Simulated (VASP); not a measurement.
Set up this calculation in VASP 6.6.1, as the native input.

| Item | Value |
| --- | --- |
| Task | single point |
| Functional | HSE06 |
| Potentials or basis | VASP PAW PBE potentials, release 64 (Sn_d, Se) |
| Cutoff | 520 eV |
| k mesh | 6 × 6 × 6 |
| Occupations | gaussian, width 0.01 eV |
| Spin | no spin polarisation |
| Dipole correction | no |
| Grid for exact exchange (PRECFOCK) | Normal |
| Further INCAR settings | ALGO = Normal; EDIFF = 1e-07; NBANDS = 17 |
| Share of exact exchange | 0.25 |
| Screening parameter | 0.2079 1/Å |

The system is SnSe.

```
Sn Se
1.0
     0.00000    2.98489    2.98489
     2.98489    0.00000    2.98489
     2.98489    2.98489    0.00000
Sn Se
1 1
Direct
  0.00000 0.00000 0.00000
  0.50000 0.50000 0.50000
```

One way to write it, as run:

POSCAR

```
SnSe
1.0
    0.0000000000      2.9848894932      2.9848894932
    2.9848894932      0.0000000000      2.9848894932
    2.9848894932      2.9848894932      0.0000000000
Sn Se
1 1
Direct
    0.0000000000      0.0000000000      0.0000000000
    0.5000000000      0.5000000000      0.5000000000
```

INCAR.step1

```
SYSTEM = SnSe
ALGO     = Normal         ! electronic algorithm
EDIFF    = 1E-5           ! SCF threshold, eV
ENCUT    = 520            ! plane-wave cutoff, eV
GGA      = PE             ! functional
ISIF     = 2              ! what is computed and relaxed
ISMEAR   = 0              ! smearing method
KPAR     = 2            
LASPH    = .True.         ! aspherical terms in the spheres
LREAL    = .False.        ! projectors in reciprocal space
LWAVE    = .True.         ! write WAVECAR
NBANDS   = 17             ! bands
NELM     = 80             ! most SCF steps
PREC     = Accurate       ! precision mode
SIGMA    = 0.01           ! smearing width, eV
```

INCAR.step2

```
SYSTEM = SnSe
ALGO     = Normal         ! electronic algorithm
EDIFF    = 1E-7           ! SCF threshold, eV
ENCUT    = 520            ! plane-wave cutoff, eV
GGA      = PE             ! functional
HFSCREEN = 0.2079         ! screening, 1/A
ISIF     = 2              ! what is computed and relaxed
ISMEAR   = 0              ! smearing method
ISTART   = 1            
KPAR     = 2            
LASPH    = .True.         ! aspherical terms in the spheres
LCHARG   = .True.         ! write CHGCAR
LHFCALC  = .True.         ! exact exchange
LREAL    = .False.        ! projectors in reciprocal space
LVHAR    = .True.       
LWAVE    = .False.        ! write WAVECAR
NBANDS   = 17             ! bands
NELM     = 80             ! most SCF steps
PREC     = Accurate       ! precision mode
PRECFOCK = Normal       
SIGMA    = 0.01           ! smearing width, eV
```

KPOINTS

```
k-points
0
Gamma
  6 6 6
  0 0 0
```

Potentials or basis: VASP PAW PBE potentials, release 64 (Sn_d, Se).

The run is started by

```sh
$ cat potpaw_PBE.64/Sn_d/POTCAR potpaw_PBE.64/Se/POTCAR > POTCAR
$ cp INCAR.step1 INCAR
$ mpirun -np 2 vasp_std > vasp.out
$ cp INCAR.step2 INCAR
$ mpirun -np 2 vasp_std > vasp.out
```

Results of the run:

| Property | Result |
| --- | --- |
| Pressure | 0.7 GPa |
| Band gap on the k mesh | 0.52 eV |

Caveat: the PAW data sets were made with another functional, which shifts forces and pressure a little; spin-orbit coupling is left out, which moves the levels of the heavy elements.

Wall time 24 min on 2 MPI ranks on Intel(R) Xeon(R) Platinum 8375C CPU @ 2.90GHz (Ice Lake) (shared host), peak memory 0.29 GiB a rank.
